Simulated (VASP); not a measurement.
# Sc2SnSe5 (F-43m) in VASP: a series of runs

The runs below take Sc2SnSe5 through relaxation of cell and atoms, single point, with PBE.

All numbers are computed with VASP 6.6.1; they aren't measurements. Logs are shortened: lines on timing, memory, paths and dates and some standing lists are left out, and cuts for length are marked.

### Step 1. The cell of the first run

Symmetry: F-43m, No. 216, cubic system. Conventional cell: a = 9.383 Å, b = 9.383 Å, c = 9.383 Å, α = 90.00°, β = 90.00°, γ = 90.00°. Sc (site symmetry -43m) has 4 Se at 1.98 Å within 2.6 Å. Within 2.8 Å of Sc (site symmetry -43m) lie 4 Se at 2.08 Å. Within 5.1 Å of Sn (site symmetry -43m) lie 16 Se at 3.90 to 4.06 Å and 10 Sc at 4.06 to 4.69 Å. Se (site symmetry 3m) has 2 Sc at 1.98 to 2.08 Å within 2.6 Å. Within 5.1 Å of Se (site symmetry -43m) lie 12 Se at 3.88 Å and 10 Sc at 4.06 to 4.69 Å and 4 Sn at 4.06 Å.

The cell was generated, and may not be a known phase.

### Step 2. Relaxation of cell and atoms, PBE

The input, INCAR:

```
  ALGO = Normal
  EDIFF = 1E-6
  EDIFFG = -0.08
  ENCUT = 600
  GGA = PE
  IBRION = 2
  ISIF = 3
  ISMEAR = 0
  LASPH = True
  LCHARG = False
  LREAL = False
  LWAVE = False
  NELM = 60
  NSW = 36
  PREC = Accurate
  SIGMA = 0.15
```

The input, KPOINTS:

```
k-points
0
Gamma
  2 2 2
```

The input, POSCAR:

```
Sc2SnSe5
1.0
    0.0000000000      4.6915448000      4.6915448000
    4.6915448000      0.0000000000      4.6915448000
    4.6915448000      4.6915448000      0.0000000000
Sc Sn Se
2 1 5
Direct
    0.0000000000      0.0000000000      0.0000000000
    0.2500000000      0.2500000000      0.2500000000
    0.5000000000      0.5000000000      0.5000000000
    0.1218623400      0.1218623400      0.1218623400
    0.1218623400      0.1218623400      0.6344129700
    0.1218623400      0.6344129700      0.1218623400
    0.6344129700      0.1218623400      0.1218623400
    0.7500000000      0.7500000000      0.7500000000
```

Potentials or basis: VASP PAW PBE potentials, release 64 (Sc_sv, Sn_d, Se).

Started as:

```sh
$ cat potpaw_PBE.64/Sc_sv/POTCAR potpaw_PBE.64/Sn_d/POTCAR potpaw_PBE.64/Se/POTCAR > POTCAR
$ mpirun -np 1 vasp_std > vasp.out
```

OUTCAR:

```text
EDIFF = 1E-6
   EDIFFG = -0.08
   ENCUT = 600
   GGA = PE
   IBRION = 2
   ISIF = 3
   ISMEAR = 0
   LASPH = True
   LREAL = False
   NELM = 60
   NSW = 36
   PREC = Accurate

 ion  position               nearest neighbor table
   1  0.000  0.000  0.000-   4 1.98   5 1.98   6 1.98   7 1.98
   2  0.250  0.250  0.250-   5 2.08   6 2.08   7 2.08   4 2.08
   3  0.500  0.500  0.500-
   4  0.122  0.122  0.122-   1 1.98   2 2.08
   5  0.122  0.122  0.634-   1 1.98   2 2.08
   6  0.122  0.634  0.122-   1 1.98   2 2.08
   7  0.634  0.122  0.122-   1 1.98   2 2.08
   8  0.750  0.750  0.750-

  LATTYP: Found a face centered cubic cell.
 ALAT       =     9.3830896000

  Lattice vectors:

 A1 = (   0.0000000000,   4.6915448000,   4.6915448000)
 A2 = (   4.6915448000,   0.0000000000,   4.6915448000)
 A3 = (   4.6915448000,   4.6915448000,   0.0000000000)

Analysis of symmetry for initial positions (statically):
=====================================================================
 Subroutine PRICEL returns:
 Original cell was already a primitive cell.

 Routine SETGRP: Setting up the symmetry group for a
 face centered cubic supercell.

 Subroutine GETGRP returns: Found 24 space group operations
 (whereof 24 operations were pure point group operations)
 out of a pool of 48 trial point group operations.

The static configuration has the point symmetry T_d .

Analysis of symmetry for dynamics (positions and initial velocities):
=====================================================================
 Subroutine PRICEL returns:
 Original cell was already a primitive cell.

 Routine SETGRP: Setting up the symmetry group for a
 face centered cubic supercell.

 Subroutine GETGRP returns: Found 24 space group operations
 (whereof 24 operations were pure point group operations)
 out of a pool of 48 trial point group operations.

The dynamic configuration has the point symmetry T_d .

 Subroutine INISYM returns: Found 24 space group operations
 (whereof 24 operations are pure point group operations),
 and found     1 'primitive' translations

----------------------------------------------------------------------------------------

                                     Primitive cell

  volume of cell :     206.5274

  direct lattice vectors                    reciprocal lattice vectors
     0.000000000  4.691544800  4.691544800    -0.106574704  0.106574704  0.106574704
     4.691544800  0.000000000  4.691544800     0.106574704 -0.106574704  0.106574704
     4.691544800  4.691544800  0.000000000     0.106574704  0.106574704 -0.106574704

  length of vectors
     6.634846285  6.634846285  6.634846285     0.184592803  0.184592803  0.184592803

  position of ions in fractional coordinates (direct lattice)
     0.000000000  0.000000000  0.000000000
     0.250000000  0.250000000  0.250000000
     0.500000000  0.500000000  0.500000000
     0.121862340  0.121862340  0.121862340
     0.121862340  0.121862340  0.634412970
     0.121862340  0.634412970  0.121862340
     0.634412970  0.121862340  0.121862340
     0.750000000  0.750000000  0.750000000

  ion indices of the primitive-cell ions
   primitive index   ion index
                 1           1
                 2           2
                 3           3
                 4           4
                 5           5
                 6           6
                 7           7
                 8           8

----------------------------------------------------------------------------------------

 KPOINTS: k-points

Automatic generation of k-mesh.
 Grid dimensions read from file:
 generate k-points for:    2    2    2

 Generating k-lattice:

  Cartesian coordinates                     Fractional coordinates (reciprocal lattice)
    -0.053287352  0.053287352  0.053287352     0.500000000  0.000000000  0.000000000
     0.053287352 -0.053287352  0.053287352     0.000000000  0.500000000  0.000000000
     0.053287352  0.053287352 -0.053287352     0.000000000  0.000000000  0.500000000

  Length of vectors
     0.092296401  0.092296401  0.092296401

[... 42 lines left out ...]
 Gauss-broadening in eV      SIGMA  =   0.15
  energy-cutoff  :      600.00
  volume of cell :      206.53
 maximum number of plane-waves:      6934
 NGX is ok and might be reduce to    54

--------------------------------------- Ionic step        1  -------------------------------------------

 number of electron      65.9999993 magnetization

 Free energy of the ion-electron system (eV)
  ---------------------------------------------------
  ext. energy  EPLUGINS =         0.00000000
  ---------------------------------------------------
  free energy    TOTEN  =       -19.34589877 eV

  energy without entropy =      -19.20860143  energy(sigma->0) =      -19.27725010

 E-fermi :   2.9269     XC(G=0):  -9.1275

 val. band max:        2.9226042961   @ k =   0.5000   0.5000   0.0000
 cond. band min:       2.9742936485   @ k =   0.0000   0.0000   0.0000
 fundamental gap:      0.0516893524
 Fermi energy:         2.9268788462

 k-point     1 :       0.0000    0.0000    0.0000
  band No.  band energies     occupation
      1     -43.7945      2.00000
      2     -43.5210      2.00000
      3     -23.0771      2.00000
      4     -23.0771      2.00000
      5     -23.0771      2.00000
      6     -22.9712      2.00000
[... 389 lines left out ...]
 POSITION                                       TOTAL-FORCE (eV/Angst)
 -----------------------------------------------------------------------------------
      0.00000      0.00000      0.00000        -0.000000      0.000000     -0.000000
      2.88862      2.88862      2.88862        -0.000000      0.000000     -0.000000
      5.77725      5.77725      5.77725        -0.000000      0.000000     -0.000000
      1.45497      1.45497      1.45497        -0.129861     -0.129861     -0.129861
      4.32228      4.32228      1.45497         0.129861      0.129861     -0.129861
      4.32228      1.45497      4.32228         0.129861     -0.129861      0.129861
      1.45497      4.32228      4.32228        -0.129861      0.129861      0.129861
      8.66587      8.66587      8.66587        -0.000000     -0.000000     -0.000000
 -----------------------------------------------------------------------------------
    total drift:                                0.000048      0.000048      0.000048

  FREE ENERGIE OF THE ION-ELECTRON SYSTEM (eV)
  ---------------------------------------------------
  free  energy   TOTEN  =       -34.3411241191 eV

  energy  without entropy=      -34.1251402010  energy(sigma->0) =      -34.23313216

--------------------------------------- Ionic step        8  -------------------------------------------

 number of electron      65.9999969 magnetization

 Free energy of the ion-electron system (eV)
  ---------------------------------------------------
  ext. energy  EPLUGINS =         0.00000000
  ---------------------------------------------------
  free energy    TOTEN  =       -34.38013060 eV

  energy without entropy =      -34.16819374  energy(sigma->0) =      -34.27416217

 E-fermi :  -0.7256     XC(G=0):  -6.7490

 val. band max:       -0.7613200785   @ k =   0.5000   0.5000   0.0000
 cond. band min:      -0.7096687075   @ k =   0.0000   0.0000   0.0000
 fundamental gap:      0.0516513711
 Fermi energy:        -0.7256042929

 k-point     1 :       0.0000    0.0000    0.0000
  band No.  band energies     occupation
      1     -49.5469      2.00000
      2     -49.4122      2.00000
      3     -28.2262      2.00000
      4     -28.2262      2.00000
      5     -28.2262      2.00000
      6     -28.1036      2.00000
[... 137 lines left out ...]
 POSITION                                       TOTAL-FORCE (eV/Angst)
 -----------------------------------------------------------------------------------
      0.00000      0.00000      0.00000        -0.000000     -0.000000     -0.000000
      2.85971      2.85971      2.85971        -0.000000     -0.000000     -0.000000
      5.71942      5.71942      5.71942        -0.000000     -0.000000     -0.000000
      1.43317      1.43317      1.43317         0.007323      0.007323      0.007323
      4.28625      4.28625      1.43317        -0.007323     -0.007323      0.007323
      4.28625      1.43317      4.28625        -0.007323      0.007323     -0.007323
      1.43317      4.28625      4.28625         0.007323     -0.007323     -0.007323
      8.57913      8.57913      8.57913        -0.000000     -0.000000     -0.000000
 -----------------------------------------------------------------------------------
    total drift:                                0.000047      0.000047      0.000047

  FREE ENERGIE OF THE ION-ELECTRON SYSTEM (eV)
  ---------------------------------------------------
  free  energy   TOTEN  =       -34.3801305970 eV

  energy  without entropy=      -34.1681937386  energy(sigma->0) =      -34.27416217

 reached required accuracy - stopping structural energy minimisation
```

Wall time 10 min (1 thread of Intel Xeon Platinum 8375C at 2.90GHz (Ice Lake), shared host); peak memory 0.44 GiB.

Results:

| Quantity | Value |
| --- | --- |
| Free energy | -34.3801 eV |
| Relaxed volume | 46.77 Å³/atom |
| Relaxed cell | a = 8.088 Å, b = 8.088 Å, c = 8.088 Å, α = 60.00°, β = 60.00°, γ = 60.00° |
| Space group after relaxing (to 0.1 Å) | F-43m (No. 216) |
| Energy gained by relaxing | 1879.3 meV/atom |
| Ionic steps | 8 |
| Pressure after relaxing | -0.1 GPa |
| Largest force after relaxing | 0.013 eV/Å |
| Band gap on the k mesh | zero (bands 33 and 34 overlap by 0.05 eV) |

Forces in eV/Å, atoms in the order of the input:
```
Sc   0.000  0.000  0.000
Sc   0.000  0.000  0.000
Sn   0.000  0.000  0.000
Se   0.007  0.007  0.007
Se  -0.007 -0.007  0.007
Se  -0.007  0.007 -0.007
Se   0.007 -0.007 -0.007
Se   0.000  0.000  0.000
```

Step by step:
```
step  energy change (eV)  largest force (eV/Å)  pressure (GPa)  volume (Å³)
   1              0.0000                4.3318           45.59       206.53
   2            -12.1023                1.6274           -3.25       513.10
   3            -14.4751                2.4897            1.61       357.10
   4            -14.4692                2.4677            0.43       374.24
   5            -14.4849                2.4810            0.82       367.90
   6            -14.9929                0.0860           -0.87       386.96
   7            -14.9952                0.2249           -0.79       385.65
   8            -15.0342                0.0127           -0.12       374.18
```

Final structure:
```
CELL_PARAMETERS angstrom
0.00000 5.71942 5.71942
5.71942 0.00000 5.71942
5.71942 5.71942 0.00000
ATOMIC_POSITIONS crystal
Sc 0.00000 0.00000 0.00000
Sc 0.25000 0.25000 0.25000
Sn 0.50000 0.50000 0.50000
Se 0.12529 0.12529 0.12529
Se 0.12529 0.12529 0.62413
Se 0.12529 0.62413 0.12529
Se 0.62413 0.12529 0.12529
Se 0.75000 0.75000 0.75000
```

Levels at points of the mesh, in eV from the Fermi level:
```
           k point  band 30  band 31  band 32  band 33  band 34  band 35  band 36  band 37
(0.00, 0.00, 0.00)    -0.26    -0.26     0.02     0.02     0.02     0.50     0.50     0.50
(0.50, 0.00, 0.00)    -0.72    -0.27    -0.10    -0.10     0.02     0.32     0.46     0.46
(0.50, 0.50, 0.00)    -0.47    -0.47    -0.10    -0.04    -0.04     0.24     0.44     0.44
```

Caveat: the k points lie up to 0.48 Å⁻¹ apart in the final cell; the volume moved by over 15 % at a fixed basis, so the end points are rough; semilocal functionals underestimate gaps, and a narrow one can read as zero; spin-orbit coupling is left out, which moves the levels of the heavy elements.

### Step 3. Relaxation of cell and atoms, PBE

This run uses another cell than the first one, of 26.00 Å³/atom.

The input, INCAR:

```
SYSTEM = Sc2SnSe5
PREC = Accurate
ENCUT = 600
EDIFF = 1E-7
ISMEAR = 0
SIGMA = 0.15
LREAL = .False.
LASPH = .True.
NELM = 100
ALGO = Normal
ISIF = 3
LWAVE = .False.
LCHARG = .False.
GGA = PE
IBRION = 2
NSW = 36
EDIFFG = -0.08
```

The input, KPOINTS:

```
regular mesh
0
Gamma
  2 2 2
  0 0 0
```

The input, POSCAR:

```
Sc2SnSe5
1.0
    0.0000000000      4.7027238400      4.7027238400
    4.7027238400      0.0000000000      4.7027238400
    4.7027238400      4.7027238400      0.0000000000
Sc Sn Se
2 1 5
Direct
    0.5000000000      0.5000000000      0.5000000000
    0.0000000000      0.0000000000      0.0000000000
    0.7500000000      0.7500000000      0.7500000000
    0.3789378500      0.3789378500      0.3789378500
    0.3789378500      0.3789378500      0.8631864600
    0.3789378500      0.8631864600      0.3789378500
    0.8631864600      0.3789378500      0.3789378500
    0.2500000000      0.2500000000      0.2500000000
```

Potentials or basis: VASP PAW PBE potentials, release 64 (Sc_sv, Sn_d, Se).

Started as:

```sh
$ cat potpaw_PBE.64/Sc_sv/POTCAR potpaw_PBE.64/Sn_d/POTCAR potpaw_PBE.64/Se/POTCAR > POTCAR
$ mpirun -np 1 vasp_std > vasp.out
```

It took 18 min on 1 thread of Intel Xeon Platinum 8375C at 2.90GHz (Ice Lake), shared host; peak memory 0.44 GiB.

It converged, with:

```yaml
Free_energy: -28.7944 eV
Relaxed_volume: 45.53 Å³/atom
Relaxed_cell: a = 8.016 Å, b = 8.016 Å, c = 8.016 Å, α = 60.00°, β = 60.00°, γ = 60.00°
Space_group_after_relaxing_to_0.1_Å: F-43m (No. 216)
Energy_gained_by_relaxing: 1551.9 meV/atom
Ionic_steps: 9
Pressure_after_relaxing: 0.0 GPa
Largest_force_after_relaxing: 0.042 eV/Å
Band_gap_on_the_k_mesh: zero (bands 33 and 34 overlap by 0.15 eV)
```

Forces in eV/Å, atoms in the order of the input:
```
Sc   0.000  0.000  0.000
Sc   0.000  0.000  0.000
Sn   0.000  0.000  0.000
Se  -0.024 -0.024 -0.024
Se   0.024  0.024 -0.024
Se   0.024 -0.024  0.024
Se  -0.024  0.024  0.024
Se   0.000  0.000  0.000
```

The path:
```
step  energy change (eV)  largest force (eV/Å)  pressure (GPa)  volume (Å³)
   1              0.0000                5.4304           36.48       208.01
   2            -10.4489                2.5291           -1.81       441.99
   3            -11.5661                3.0172            2.74       340.79
   4            -11.5583                3.0331            1.28       360.56
   5            -11.5765                3.0380            1.65       354.97
   6            -12.2794                0.1442           -1.45       390.89
   7            -12.3027                0.5006           -1.13       384.69
   8            -12.4082                0.1024           -0.34       369.03
   9            -12.4150                0.0422           -0.05       364.26
```

Final structure:
```cif
data_structure
_symmetry_space_group_name_H-M 'P 1'
_symmetry_Int_Tables_number 1
_cell_length_a 8.0163
_cell_length_b 8.0163
_cell_length_c 8.0163
_cell_angle_alpha 60.000
_cell_angle_beta 60.000
_cell_angle_gamma 60.000
_cell_volume 364.26
loop_
_atom_site_label
_atom_site_type_symbol
_atom_site_fract_x
_atom_site_fract_y
_atom_site_fract_z
_atom_site_occupancy
Sc1 Sc 0.50000 0.50000 0.50000 1
Sc2 Sc 0.00000 0.00000 0.00000 1
Sn1 Sn 0.75000 0.75000 0.75000 1
Se1 Se 0.37390 0.37390 0.37390 1
Se2 Se 0.37390 0.37390 0.87831 1
Se3 Se 0.37390 0.87831 0.37390 1
Se4 Se 0.87831 0.37390 0.37390 1
Se5 Se 0.25000 0.25000 0.25000 1
```

Levels at points of the mesh, in eV from the Fermi level:
```tsv
k point	band 28	band 29	band 30	band 31	band 32	band 33	band 34	band 35	band 36	band 37
(0.00, 0.00, 0.00)	-1.95	-0.91	-0.91	-0.91	-0.24	-0.09	-0.09	-0.09	0.34	0.40
(0.50, 0.00, 0.00)	-1.62	-1.62	-1.38	-0.91	-0.47	0.06	0.06	0.15	0.31	0.32
(0.50, 0.50, 0.00)	-1.72	-1.42	-1.42	-1.22	-0.28	0.01	0.01	0.21	0.21	0.31
```

Caveat: the k points lie up to 0.48 Å⁻¹ apart in the final cell; the volume moved by over 15 % at a fixed basis, so the end points are rough; semilocal functionals underestimate gaps, and a narrow one can read as zero; spin-orbit coupling is left out, which moves the levels of the heavy elements; the relaxation stopped at a loose force limit of 0.08 eV/Å, so its end isn't a converged minimum.

### Step 4. Single point, PBE

This run uses another cell than the first one, of 45.15 Å³/atom.

The input, INCAR:

```
  PREC = Accurate
  ENCUT = 520
  EDIFF = 1E-7
  ISMEAR = 0
  SIGMA = 0.15
  LREAL = False
  LASPH = True
  NELM = 100
  ALGO = Normal
  ISIF = 2
  LWAVE = False
  LCHARG = False
  GGA = PE
  NBANDS = 43
```

The input, KPOINTS:

```
Automatic mesh
0
Gamma
  2 2 2
```

The input, POSCAR:

```
Sc2SnSe5
1.0
    0.0000000000      5.6524874950      5.6524874950
    5.6524874950      0.0000000000      5.6524874950
    5.6524874950      5.6524874950      0.0000000000
Sc Sn Se
2 1 5
Direct
    0.0000000000      0.0000000000      0.0000000000
    0.2500000000      0.2500000000      0.2500000000
    0.5000000000      0.5000000000      0.5000000000
    0.1252969748      0.1252969748      0.1252969748
    0.1252969748      0.1252969748      0.6241090756
    0.1252969748      0.6241090756      0.1252969748
    0.6241090756      0.1252969748      0.1252969748
    0.7500000000      0.7500000000      0.7500000000
```

Started as:

```sh
$ cat potpaw_PBE.64/Sc_sv/POTCAR potpaw_PBE.64/Sn_d/POTCAR potpaw_PBE.64/Se/POTCAR > POTCAR
$ mpirun -np 1 vasp_std > vasp.out
```

It took 1.9 min on 1 thread of Intel Xeon 8481C, shared host; peak memory 0.52 GiB.

Results (log left out):

```
Free energy            : -34.3737 eV
Pressure               : 0.8 GPa
Largest force          : 0.004 eV/Å
Band gap on the k mesh : zero (bands 33 and 34 overlap by 0.05 eV)
```

Forces in eV/Å, atoms in the order of the input:
```
Sc   0.000  0.000  0.000
Sc   0.000  0.000  0.000
Sn   0.000  0.000  0.000
Se   0.002  0.002  0.002
Se  -0.002 -0.002  0.002
Se  -0.002  0.002 -0.002
Se   0.002 -0.002 -0.002
Se   0.000  0.000  0.000
```

Levels at points of the mesh, in eV from the Fermi level:
| k point | band 31 | band 32 | band 33 | band 34 | band 35 | band 36 |
| --- | --- | --- | --- | --- | --- | --- |
| (0.00, 0.00, 0.00) | -0.28 | 0.02 | 0.02 | 0.02 | 0.54 | 0.54 |
| (0.50, 0.00, 0.00) | -0.28 | -0.11 | -0.11 | 0.02 | 0.35 | 0.50 |
| (0.50, 0.50, 0.00) | -0.50 | -0.10 | -0.03 | -0.03 | 0.26 | 0.48 |

Caveat: the k points lie up to 0.48 Å⁻¹ apart; semilocal functionals underestimate gaps, and a narrow one can read as zero; spin-orbit coupling is left out, which moves the levels of the heavy elements.

### Step 5. Summary

| task | cell | cutoff (eV) | gap on the mesh (eV) | pressure (GPa) | relaxed volume (Å³/atom) | largest force (eV/Å) |
| --- | --- | --- | --- | --- | --- | --- |
| relaxation of cell and atoms | relaxed from a = 6.635 Å, angles 60.0°, 8 atoms, atomic positions A | 600 | none | -0.1 | 46.77 | 0.01 |
| relaxation of cell and atoms | relaxed from a = 6.651 Å, angles 60.0°, 8 atoms, atomic positions B | 600 | none | 0.0 | 45.53 | 0.04 |
| single point | a = 7.994 Å, angles 60.0°, 8 atoms, atomic positions C | 520 | none | 0.8 | - | - |

Alike in all rows: level PBE; potentials or basis VASP PAW PBE potentials, release 64 (Sc_sv, Sn_d, Se); no spin polarisation; k mesh 2 × 2 × 2; smearing gaussian 0.15 eV.

Caveats: all runs use coarse meshes; semilocal functionals underestimate gaps, and a narrow one can read as zero; spin-orbit coupling is left out, which moves the levels of the heavy elements; the volume moved by over 15 % at a fixed basis, so the end points are rough (at least some runs); the relaxation stopped at a loose force limit of 0.08 eV/Å, so its end isn't a converged minimum (at least some runs).

Absolute energies hang on the potentials; compare differences alone.

The gap in the log of VASP goes by the Fermi energy; the results here count the filled bands.